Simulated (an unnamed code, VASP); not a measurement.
LiNbO3 in VASP and in the unnamed code

Contents of INCAR:

```
SYSTEM = LiNbO3
  PREC = Accurate
  ENCUT = 750
  EDIFF = 1E-6
  ISMEAR = 0
  SIGMA = 0.05
  LREAL = .FALSE.
  LASPH = .TRUE.
  NELM = 120
  ALGO = Normal
  ISIF = 2
  LWAVE = .FALSE.
  LCHARG = .FALSE.
  GGA = PE
  NBANDS = 45
  GGA_COMPAT = .FALSE.
```

Contents of KPOINTS:

```
Automatic mesh
0
G
  6 6 6
  0 0 0
```

POSCAR

```
LiNbO3
1.0
   -2.5689000000      4.4494653195      0.0000000000
   -5.1378000000      0.0000000000      0.0000000000
   -2.5689000000      1.4831551065      4.4995666667
Li Nb O
2 2 6
Direct
    0.7500000000      0.7500000000      0.7500000000
    0.2500000000      0.2500000000      0.2500000000
    0.0000000000      0.0000000000      0.0000000000
    0.5000000000      0.5000000000      0.5000000000
    0.2500000000      0.8756500000      0.2500000000
    0.6243500000      0.2500000000      0.2500000000
    0.8756500000      0.6243500000      0.2500000000
    0.3756500000      0.7500000000      0.7500000000
    0.7500000000      0.1243500000      0.7500000000
    0.1243500000      0.3756500000      0.7500000000
```

Input for the unnamed code:

```yaml
crystal:
  lattice:
    - [-2.5689, 4.4494653195, 0.0]
    - [-5.1378, 0.0, 0.0]
    - [-2.5689, 1.4831551065, 4.4995666667]
  atoms:
    - { symbol: Li, position: [0.75, 0.75, 0.75] }
    - { symbol: Li, position: [0.25, 0.25, 0.25] }
    - { symbol: Nb, position: [0.0, 0.0, 0.0] }
    - { symbol: Nb, position: [0.5, 0.5, 0.5] }
    - { symbol: O, position: [0.25, 0.87565, 0.25] }
    - { symbol: O, position: [0.62435, 0.25, 0.25] }
    - { symbol: O, position: [0.87565, 0.62435, 0.25] }
    - { symbol: O, position: [0.37565, 0.75, 0.75] }
    - { symbol: O, position: [0.75, 0.12435, 0.75] }
    - { symbol: O, position: [0.12435, 0.37565, 0.75] }
basis:
  ecutwfc: 420
  fft_grid_basis: typed
kpoints:
  mp_grid: { grid: [6, 6, 6] }
hamiltonian:
  xc: pbe
scf:
  occupations: { method: gaussian, width: 0.05 }
output:
  forces: true
  stress: true
  eigenvalues: true
  bader: true
  write_density: true
  volumetric_format: npy
  elf: true
```

Alike in both runs: task single point; functional PBE; k mesh 6 × 6 × 6; occupations gaussian, width 0.05 eV; no spin polarisation.

```csv
,VASP,unnamed code
version,VASP 6.6.1,unnamed code
potentials or method,"VASP PAW PBE potentials, release 64 (Li_sv, Nb_sv, O)","scalar-relativistic, plane waves, PAW"
plane-wave cutoff (eV),750,420
valence electrons in the cell,68,68
```

VASP gave:

| Property | Result |
| --- | --- |
| gap on the k mesh at the Fermi level (eV) | 2.67 |
| pressure (GPa) | 9.6 |
| traceless stress, the component that is largest in VASP (GPa) | 0.40 |
| rms of the force components (eV/Å) | 0.055 |

Q: Estimate the unnamed code's values.

A: gap on the k mesh at the Fermi level (eV): 2.68; pressure (GPa): 10.1; traceless stress, the component that is largest in VASP (GPa): 0.44; rms of the force components (eV/Å): 0.065.

Atom by atom the forces differ by 0.010 eV/Å (rms over components).

Run times:

|  | VASP | unnamed code |
| --- | --- | --- |
| wall time | not given | 26 s |
| run on | 1 core | 2 threads |
| processor | virtual AMD Turin | Intel Xeon 6975P-C (Granite Rapids) |
| launch command | `mpirun -np 1 vasp_std > vasp.out` | `dft run input.yaml --threads 2 --pin off --max-ram 4096MiB --backend cpu --events-out ev --progress --plain --runs-dir out` |

Each time is that of a single run on a host shared with other jobs, which can slow it. A time includes anything else that the run computed. The unnamed code was a development build.
